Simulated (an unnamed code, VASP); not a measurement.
**One calculation of SnSe, two programs**

```xyz
2
Lattice="-0.0910 3.0367 2.9924 2.9934 0.0083 2.8931 2.9794 2.9234 0.0223" Properties=species:S:1:pos:R:3 pbc="T T T"
Sn    2.8885    5.9368    3.0045
Se    2.9055    2.9237    2.9547
```

Alike in both runs: task single point; functional PBEsol; dispersion D3(BJ); k mesh 4 × 4 × 4; no spin polarisation.

|  | VASP | unnamed code |
| --- | --- | --- |
| version | VASP 6.6.1 | unnamed code |
| potentials or method | VASP PAW PBE potentials, release 64 (Sn_d, Se), cutoff 500 eV | plane waves, PAW |
| occupations | gaussian, width 0.01 eV | fixed |
| valence electrons in the cell | 20 | 30 |

|  | VASP | unnamed code | unnamed code less VASP |
| --- | --- | --- | --- |
| pressure (GPa) | -3.7 | -3.8 | -0.02 |
| traceless stress, the component that is largest in VASP (GPa) | -2.08 | -2.07 | +0.009 |
| rms of the force components (eV/Å) | 0.007 | 0.007 | +0.0001 |

VASP's potentials were made for PBE, not for PBEsol. Atom by atom the forces differ by 0.001 eV/Å (rms over components). VASP's potentials hold 20 valence electrons a cell and the unnamed code's 30, so a difference there can come from the potentials and not from the codes. The unnamed code's warnings: stress scf threshold loose.

The k mesh is coarse, so the values compare programs but aren't converged.
